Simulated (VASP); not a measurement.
A run of VASP 6.6.1:

File INCAR:

```
SYSTEM = CaGe4N
ALGO = Fast ; EDIFF = 1E-6
ENCUT = 520 ; GGA = PE
ISIF = 2 ; ISMEAR = 0
LASPH = .TRUE. ; LCHARG = .TRUE.
LELF = .TRUE. ; LREAL = .FALSE.
LVHAR = .TRUE. ; LWAVE = .FALSE.
NBANDS = 44 ; NELM = 100
PREC = Accurate ; SIGMA = 0.1
```

Contents of KPOINTS:

```
k-points
0
G
  12 12 8
  0 0 0
```

Contents of POSCAR:

```
CaGe4N
1.0
    5.0186282803      0.0000000000      0.0000000000
   -2.5093141401      4.3462595829      0.0000000000
    0.0000000000      0.0000000000      5.1942354271
Ca Ge N
1 4 1
Direct
    0.0000000000      0.0000000000      0.0000000000
    0.3333333333      0.6666666667      0.0000000000
    0.6666666667      0.3333333333      0.0000000000
    0.3333333333      0.6666666667      0.5000000000
    0.6666666667      0.3333333333      0.5000000000
    0.0000000000      0.0000000000      0.5000000000
```

Potentials or basis: VASP PAW PBE potentials, release 64 (Ca_sv, Ge_d, N).

Command:

```console
$ cat potpaw_PBE.64/Ca_sv/POTCAR potpaw_PBE.64/Ge_d/POTCAR potpaw_PBE.64/N/POTCAR > POTCAR
$ mpirun -np 1 vasp_std > vasp.out
```

Hardware: 1 thread of Oxide Virtual Turin-like Processor, with other jobs on the host.

Q: How long does it take, and how much memory?

A: Run time: 47 min on 1 thread of Oxide Virtual Turin-like Processor, with other jobs on the host, peak memory 0.5 GiB. Counts: scf iterations 59, k points 95.
